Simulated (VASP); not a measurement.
# SiF2 (P6/mmm) in VASP: notebook

The runs below take SiF2 through relaxation of cell and atoms, single point, with PBE.

Program: VASP 6.6.1. These are calculated values, not measurements. Logs are shortened: lines on timing, memory, paths and dates and some standing lists are left out, and cuts for length are marked.

## (1) The cell of the first run

Symmetry: P6/mmm, No. 191, hexagonal system. Conventional cell: a = 3.716 Å, b = 3.716 Å, c = 3.969 Å, α = 90.00°, β = 90.00°, γ = 120.00°. Si (site symmetry 6/mmm) has 6 F at 2.15 Å within 2.8 Å. F (site symmetry -6m2) has 3 F at 2.15 Å and 3 Si at 2.15 Å within 2.8 Å.

The cell was generated, and may not be a known phase.

## (2) Relaxation of cell and atoms, PBE

Input file INCAR:

```
PREC     = Accurate       # precision mode
ENCUT    = 600            # plane-wave cutoff, eV
EDIFF    = 1E-7           # SCF threshold, eV
ISMEAR   = 0              # smearing method
SIGMA    = 0.2            # smearing width, eV
LREAL    = False          # projectors in reciprocal space
LASPH    = True           # aspherical terms in the spheres
NELM     = 120            # most SCF steps
ALGO     = Normal         # electronic algorithm
ISIF     = 3              # what is computed and relaxed
LWAVE    = False          # write WAVECAR
LCHARG   = False          # write CHGCAR
GGA      = PE             # functional
IBRION   = 2              # ionic algorithm
NSW      = 36             # ionic steps
EDIFFG   = -0.08          # ionic threshold
GGA_COMPAT= False        
NELMIN   = 4
```

Input file KPOINTS:

```
Automatic mesh
0
Gamma
  6 6 5
```

Input file POSCAR:

```
SiF2
1.0
    3.7157569300      0.0000000000      0.0000000000
   -1.8578784600      3.2179398900      0.0000000000
    0.0000000000      0.0000000000      3.9692059800
Si F
1 2
Direct
    0.0000000000      0.0000000000      0.5000000000
    0.3333333300      0.6666666700      0.5000000000
    0.6666666700      0.3333333300      0.5000000000
```

Potentials or basis: VASP PAW PBE potentials, release 64 (Si, F).

On the command line:

```
$ cat potpaw_PBE.64/Si/POTCAR potpaw_PBE.64/F/POTCAR > POTCAR
$ mpirun -np 1 vasp_std > vasp.out
```

OUTCAR:

```text
PREC = Accurate
   ENCUT = 600
   EDIFF = 1E-7
   ISMEAR = 0
   LREAL = False
   LASPH = True
   NELM = 120
   ISIF = 3
   GGA = PE
   IBRION = 2
   NSW = 36
   EDIFFG = -0.08
   NELMIN = 4

 ion  position               nearest neighbor table
   1  0.000  0.000  0.500-   2 2.15   3 2.15   2 2.15   3 2.15   3 2.15   2 2.15
   2  0.333  0.667  0.500-   1 2.15   1 2.15   1 2.15
   3  0.667  0.333  0.500-   1 2.15   1 2.15   1 2.15

  LATTYP: Found a hexagonal cell.
 ALAT       =     3.7157569300
 C/A-ratio  =     1.0682092652

  Lattice vectors:

 A1 = (   3.7157569300,   0.0000000000,   0.0000000000)
 A2 = (  -1.8578784600,   3.2179398900,   0.0000000000)
 A3 = (   0.0000000000,   0.0000000000,   3.9692059800)

Analysis of symmetry for initial positions (statically):
=====================================================================
 Subroutine PRICEL returns:
 Original cell was already a primitive cell.

 Routine SETGRP: Setting up the symmetry group for a
 hexagonal supercell.

 Subroutine GETGRP returns: Found 24 space group operations
 (whereof 24 operations were pure point group operations)
 out of a pool of 24 trial point group operations.

The static configuration has the point symmetry D_6h.

Analysis of symmetry for dynamics (positions and initial velocities):
=====================================================================
 Subroutine PRICEL returns:
 Original cell was already a primitive cell.

 Routine SETGRP: Setting up the symmetry group for a
 hexagonal supercell.

 Subroutine GETGRP returns: Found 24 space group operations
 (whereof 24 operations were pure point group operations)
 out of a pool of 24 trial point group operations.

The dynamic configuration has the point symmetry D_6h.

 Subroutine INISYM returns: Found 24 space group operations
 (whereof 24 operations are pure point group operations),
 and found     1 'primitive' translations

----------------------------------------------------------------------------------------

                                     Primitive cell

  volume of cell :      47.4601

  direct lattice vectors                    reciprocal lattice vectors
     3.715756930  0.000000000  0.000000000     0.269124170  0.155378912  0.000000000
    -1.857878460  3.217939890  0.000000000     0.000000000  0.310757825  0.000000000
     0.000000000  0.000000000  3.969205980     0.000000000  0.000000000  0.251939558

  length of vectors
     3.715756930  3.715756923  3.969205980     0.310757824  0.310757825  0.251939558

  position of ions in fractional coordinates (direct lattice)
[... 112 lines left out ...]
  volume of cell :       47.46
 maximum number of plane-waves:      1606
 NGX is ok and might be reduce to    30
   NGX = 15   NGY = 15   NGZ = 15

--------------------------------------- Ionic step        1  -------------------------------------------

 number of electron      18.0000001 magnetization

 Free energy of the ion-electron system (eV)
  ---------------------------------------------------
  ext. energy  EPLUGINS =         0.00000000
  ---------------------------------------------------
  free energy    TOTEN  =       -12.53679345 eV

  energy without entropy =      -12.53657024  energy(sigma->0) =      -12.53668185

------------------------ aborting loop because EDIFF is reached ----------------------------------------

  FORCE on cell =-STRESS in cart. coord.  units (eV):
  Direction    XX          YY          ZZ          XY          YZ          ZX
  --------------------------------------------------------------------------------------
  -------------------------------------------------------------------------------------
  Total        4.1125408      4.1125408     -0.9952157      0.0000000     -0.0000000     -0.0000000
  in kB      138.8327540    138.8327536    -33.5968780      0.0000002     -0.0000000     -0.0000000
  external PRESSURE =      81.3562099 kB  Pullay stress =       0.0000000 kB
[... 92 lines left out ...]
  FREE ENERGIE OF THE ION-ELECTRON SYSTEM (eV)
  ---------------------------------------------------
  free  energy   TOTEN  =       -12.7260197247 eV

  energy  without entropy=      -12.7260052398  energy(sigma->0) =      -12.72601248

 E-fermi :   2.5794     XC(G=0):  -9.5738

 val. band max:        1.9287011079   @ k =   0.3333   0.0000   0.4000
 cond. band min:       3.1964644697   @ k =   0.3333   0.3333   0.4000
 fundamental gap:      1.2677633618
 Fermi energy:         2.5793623392

 k-point     1 :       0.0000    0.0000    0.0000
  band No.  band energies     occupation
      1     -21.0308      2.00000
      2     -19.0259      2.00000
      3      -3.1188      2.00000
      4      -3.1187      2.00000
      5      -2.8214      2.00000
      6      -1.4569      2.00000
      7      -1.4569      2.00000
      8      -1.4473      2.00000
      9       0.1058      2.00000
     10       8.2269      0.00000
     11       8.2269      0.00000
     12       9.0183      0.00000
     13      11.3128      0.00000
[... 306 lines left out ...]
  band No.  band energies     occupation
      1     -19.9730      2.00000
      2     -19.9730      2.00000
      3      -5.7758      2.00000
      4      -2.1846      2.00000
      5      -2.1846      2.00000
      6      -1.4462      2.00000
      7      -1.4462      2.00000
      8       0.5726      2.00000
      9       1.4511      2.00000
     10       3.1965      0.00001
     11       9.0626      0.00000
     12       9.0626      0.00000
     13      11.5339      0.00000

[... ionic steps 4 to 13 ...]

--------------------------------------- Ionic step       14  -------------------------------------------

 number of electron      17.9999997 magnetization

------------------------ aborting loop because EDIFF is reached ----------------------------------------
[... 69 lines left out ...]
--------------------------------------- Ionic step       16  -------------------------------------------

 number of electron      18.0000012 magnetization

 Free energy of the ion-electron system (eV)
  ---------------------------------------------------
  ext. energy  EPLUGINS =         0.00000000
  ---------------------------------------------------
  free energy    TOTEN  =       -13.87731815 eV

  energy without entropy =      -13.87731815  energy(sigma->0) =      -13.87731815

 E-fermi :   5.0037     XC(G=0): -11.1453

 val. band max:        4.0284503070   @ k =   0.1667   0.1667   0.4000
 cond. band min:       7.0732285015   @ k =   0.0000   0.0000   0.4000
 fundamental gap:      3.0447781945
 Fermi energy:         5.0037010233

 k-point     1 :       0.0000    0.0000    0.0000
  band No.  band energies     occupation
      1     -19.2282      2.00000
      2     -16.6484      2.00000
      3      -1.2679      2.00000
      4      -1.2679      2.00000
      5      -1.1331      2.00000
      6       0.5845      2.00000
      7       0.5845      2.00000
      8       2.2014      2.00000
      9       3.4724      2.00000
     10      10.8797      0.00000
     11      10.8797      0.00000
     12      18.7391      0.00000
     13      18.8291      0.00000
[... 348 lines left out ...]
  FREE ENERGIE OF THE ION-ELECTRON SYSTEM (eV)
  ---------------------------------------------------
  free  energy   TOTEN  =       -13.8773181519 eV

  energy  without entropy=      -13.8773181519  energy(sigma->0) =      -13.87731815

 reached required accuracy - stopping structural energy minimisation
```

OSZICAR:

```text
N       E                     dE             d eps       ncg     rms          rms(c)
DAV:   1     0.110138480729E+03    0.11014E+03   -0.10438E+04   546   0.141E+03
DAV:   2    -0.757870273403E+01   -0.11772E+03   -0.11017E+03   669   0.274E+02
DAV:   3    -0.142697060265E+02   -0.66910E+01   -0.66658E+01   656   0.746E+01
[... 181 lines left out ...]
DAV:   5    -0.138773116375E+02    0.51629E-04   -0.38818E-04   601   0.197E-01    0.190E-02
DAV:   6    -0.138773176964E+02   -0.60589E-05   -0.17885E-05   616   0.422E-02    0.388E-03
DAV:   7    -0.138773180149E+02   -0.31847E-06   -0.30507E-07   646   0.582E-03    0.153E-03
DAV:   8    -0.138773181696E+02   -0.15471E-06   -0.47627E-08   388   0.238E-03    0.175E-04
DAV:   9    -0.138773181519E+02    0.17694E-07   -0.40531E-09   303   0.644E-04
  16 F= -.13877318E+02 E0= -.13877318E+02  d E =-.652349E-01
```

CONTCAR:

```text
SiF2
   1.00000000000000
     3.7346152326651714   -0.0000000000290861    0.0000000000000001
    -1.8673076113323990    3.2342716592231806    0.0000000000000001
     0.0000000000000000   -0.0000000000000001    2.4891524520429518
  Si              F
     1     2
Direct
     0.0000000000000000    0.0000000000000000    0.5000000000000000
     0.3333333300000021    0.6666666699999979    0.5000000000000000
     0.6666666699999979    0.3333333300000021    0.5000000000000000

  0.00000000E+00  0.00000000E+00  0.00000000E+00
  0.00000000E+00  0.00000000E+00  0.00000000E+00
  0.00000000E+00  0.00000000E+00  0.00000000E+00
```

Wall time 3.1 min (1 thread of Intel Xeon 8481C, shared host); peak memory 0.18 GiB.

Results:

```
Free energy                           : -13.8773 eV
Relaxed volume                        : 10.02 Å³/atom
Relaxed cell                          : a = 3.735 Å, b = 3.735 Å, c = 2.489 Å, α = 90.00°, β = 90.00°, γ = 120.00°
Space group after relaxing (to 0.1 Å) : P6/mmm (No. 191)
Energy gained by relaxing             : 446.8 meV/atom
Ionic steps                           : 16
Pressure after relaxing               : -0.6 GPa
Band gap on the k mesh                : 3.04 eV (least direct gap 3.22 eV)
```

Stress tensor (GPa, compression positive):
```
-0.94  0.00  0.00
 0.00 -0.94  0.00
 0.00  0.00  0.21
```

The path:
```
step  energy change (eV)  largest force (eV/Å)  pressure (GPa)  volume (Å³)
   1              0.0000                0.0000            8.14        47.46
   2             -0.1641                0.0000           -3.38        53.08
   3             -0.1892                0.0000           -0.72        51.45
   4             -0.1892                0.0000           -0.87        51.53
   5             -0.1948                0.0000           -0.96        51.02
   6             -0.2162                0.0000           -1.37        49.48
   7             -0.2874                0.0000           -2.79        46.43
   8             -0.6139                0.0000           -7.78        40.43
   9             -0.9864                0.0000            4.43        28.76
  10             -0.9542                0.0000          -10.52        36.60
  11             -1.2566                0.0000           -9.38        32.65
  12             -1.2579                0.0000           -5.33        30.80
  13             -1.2774                0.0000           -7.82        31.74
  14             -1.2753                0.0000           -6.92        31.36
  15             -1.3155                0.0000           -4.50        30.82
  16             -1.3405                0.0000           -0.56        30.07
```

Final structure:
```
Si F
1.0
     3.73462    0.00000    0.00000
    -1.86731    3.23427    0.00000
     0.00000    0.00000    2.48915
Si F
1 2
Direct
  0.00000 0.00000 0.50000
  0.33333 0.66667 0.50000
  0.66667 0.33333 0.50000
```

Levels at points of the mesh, in eV from the valence-band top:
```tsv
k point	band 5	band 6	band 7	band 8	band 9	band 10	band 11	band 12	band 13
(0.00, 0.00, 0.00)	-5.16	-3.44	-3.44	-1.83	-0.56	6.85	6.85	14.71	14.80
(0.50, 0.00, 0.00)	-2.79	-1.49	-1.38	-0.97	-0.59	5.14	7.20	13.28	13.37
```

Caveat: the volume moved by over 15 % at a fixed basis, so the end points are rough.

## (3) Single point, PBE

This run uses another cell than the first one, of 13.84 Å³/atom.

Input file INCAR:

```
SYSTEM = SiF2
PREC     = Accurate       ! precision mode
ENCUT    = 600            ! plane-wave cutoff, eV
EDIFF    = 1E-6           ! SCF threshold, eV
ISMEAR   = 0              ! smearing method
SIGMA    = 0.1            ! smearing width, eV
LREAL    = .False.        ! projectors in reciprocal space
LASPH    = .True.         ! aspherical terms in the spheres
NELM     = 120            ! most SCF steps
ALGO     = Normal         ! electronic algorithm
ISIF     = 2              ! what is computed and relaxed
LWAVE    = .False.        ! write WAVECAR
LCHARG   = .False.        ! write CHGCAR
GGA      = PE             ! functional
NBANDS   = 16             ! bands
GGA_COMPAT= .False.
```

Input file KPOINTS:

```
Automatic mesh
0
Gamma
  6 6 4
  0 0 0
```

Input file POSCAR:

```
SiF2
1.0
    2.7752626541      0.0000000000      0.0000000000
   -1.3876313271      2.4034479606      0.0000000000
    0.0000000000      0.0000000000      6.2238866325
Si F
1 2
Direct
    0.0000000000      0.0000000000      0.5000000000
    0.0000000000      0.0000000000      0.2405516940
    0.0000000000      0.0000000000      0.7594483060
```

Potentials or basis: VASP PAW PBE potentials, release 64 (Si, F).

On the command line:

```
$ cat potpaw_PBE.64/Si/POTCAR potpaw_PBE.64/F/POTCAR > POTCAR
$ mpirun -np 1 vasp_std > vasp.out
```

Run time: 19 s. Hardware: 1 thread of Intel Xeon 8481C, shared host; peak memory 0.17 GiB.

It converged, with:

```yaml
Free_energy: -14.7441 eV
Pressure: 0.9 GPa
Largest_force: 0.215 eV/Å
Band_gap_on_the_k_mesh: zero (bands 9 and 10 overlap by 0.04 eV)
```

Forces in eV/Å, atoms in the order of the input:
```
Si   0.000  0.000  0.000
F    0.000  0.000 -0.215
F    0.000  0.000  0.215
```

Stress tensor (GPa, compression positive):
```
-0.08  0.00  0.00
 0.00 -0.08  0.00
 0.00  0.00  2.78
```

Levels at points of the mesh, in eV from the Fermi level:
```csv
k point,band 6,band 7,band 8,band 9,band 10,band 11,band 12,band 13
"(0.00, 0.00, 0.00)",-3.56,-3.56,-3.45,-3.45,6.52,8.87,10.92,10.92
"(0.50, 0.00, 0.00)",-5.67,-4.08,-3.87,-1.25,0.08,7.00,10.41,10.61
"(0.00, 0.00, 0.50)",-3.53,-3.47,-3.47,-3.35,5.64,10.90,10.94,10.94
"(0.50, 0.00, 0.50)",-5.76,-4.06,-3.90,-1.17,0.22,7.01,10.29,10.67
```

Caveat: the k points lie up to 0.44 Å⁻¹ apart.

## (4) Single point, PBE, collinear spin

This run uses another cell than the first one, of 13.84 Å³/atom.

Input file INCAR:

```
ALGO     = Normal         # electronic algorithm
EDIFF    = 1E-6           # SCF threshold, eV
ENCUT    = 600            # plane-wave cutoff, eV
GGA      = PE             # functional
GGA_COMPAT= False        
ISIF     = 2              # what is computed and relaxed
ISMEAR   = 0              # smearing method
ISPIN    = 2              # spin polarisation
LASPH    = True           # aspherical terms in the spheres
LCHARG   = True           # write CHGCAR
LELF     = True           # ELF
LORBIT   = 11             # projections on sites
LREAL    = False          # projectors in reciprocal space
LVHAR    = True         
LWAVE    = False          # write WAVECAR
MAGMOM   = 0 1 1          # initial moments
NBANDS   = 20             # bands
NELM     = 200            # most SCF steps
PREC     = Accurate       # precision mode
SIGMA    = 0.1            # smearing width, eV
```

Input file KPOINTS:

```
k-points
0
Gamma
  6 6 4
```

POSCAR is that of step 3.

On the command line:

```
$ cat potpaw_PBE.64/Si/POTCAR potpaw_PBE.64/F/POTCAR > POTCAR
$ mpirun -np 1 vasp_std > vasp.out
```

Run time: 50 s. Hardware: 1 thread of Intel Xeon 8481C, shared host; peak memory 0.19 GiB.

The run converged. Its results:

```
Free energy                                           : -14.7441 eV
Pressure                                              : 0.9 GPa
Largest force                                         : 0.215 eV/Å
Band gap on the k mesh                                : zero (filled and empty bands overlap)
Net moment                                            : 0.00 μB per cell
Valence electrons inside the program's atomic spheres : Si 1.51; F 6.11
```

Forces in eV/Å, atoms in the order of the input:
```
Si   0.000  0.000  0.000
F    0.000  0.000 -0.215
F    0.000  0.000  0.215
```

Stress tensor (GPa, compression positive):
```
-0.09  0.00  0.00
 0.00 -0.09  0.00
 0.00  0.00  2.78
```

Levels at points of the mesh, in eV from the Fermi level:
Spin up:
```
           k point  band 5  band 6  band 7  band 8  band 9  band 10  band 11  band 12  band 13  band 14
(0.00, 0.00, 0.00)   -3.77   -3.56   -3.56   -3.45   -3.45     6.52     8.87    10.92    10.92    12.61
(0.50, 0.00, 0.00)   -5.86   -5.67   -4.08   -3.87   -1.25     0.08     6.99    10.40    10.61    12.02
(0.00, 0.00, 0.50)   -3.53   -3.53   -3.47   -3.47   -3.35     5.64    10.90    10.93    10.93    12.61
(0.50, 0.00, 0.50)   -6.16   -5.76   -4.06   -3.90   -1.18     0.22     7.01    10.29    10.67    11.35
```
Spin down:
| k point | band 7 | band 8 | band 9 | band 10 | band 11 | band 12 |
| --- | --- | --- | --- | --- | --- | --- |
| (0.00, 0.00, 0.00) | -3.55 | -3.45 | -3.45 | 6.52 | 8.87 | 10.93 |
| (0.50, 0.00, 0.00) | -4.08 | -3.87 | -1.25 | 0.08 | 7.00 | 10.41 |
| (0.00, 0.00, 0.50) | -3.47 | -3.47 | -3.35 | 5.64 | 10.90 | 10.94 |
| (0.50, 0.00, 0.50) | -4.06 | -3.90 | -1.17 | 0.23 | 7.01 | 10.30 |

Caveat: the k points lie up to 0.44 Å⁻¹ apart.

## (5) Overview

```tsv
task	spin	cell	k mesh	smearing	gap on the mesh (eV)	pressure (GPa)	largest force (eV/Å)
relaxation of cell and atoms	off	relaxed from a = 3.716, b = 3.716, c = 3.969 Å, angles 90.0, 90.0, 120.0°, 3 atoms, atomic positions A	6 × 6 × 5	gaussian 0.2 eV	3.04	-0.6	-
single point	off	a = 2.775, b = 2.775, c = 6.224 Å, angles 90.0, 90.0, 120.0°, 3 atoms, atomic positions B	6 × 6 × 4	gaussian 0.1 eV	none	0.9	0.22
single point	collinear	a = 2.775, b = 2.775, c = 6.224 Å, angles 90.0, 90.0, 120.0°, 3 atoms, atomic positions B	6 × 6 × 4	gaussian 0.1 eV	none	0.9	0.22
```

Alike in all rows: level PBE; potentials or basis VASP PAW PBE potentials, release 64 (Si, F); cutoff (eV) 600.

Caveats: some runs use coarse meshes; the volume moved by over 15 % at a fixed basis, so the end points are rough (at least some runs).

Total energies depend on the potentials used, so only differences within one code and one set of settings carry meaning.

The gap in the log of VASP goes by the Fermi energy; the results here count the filled bands.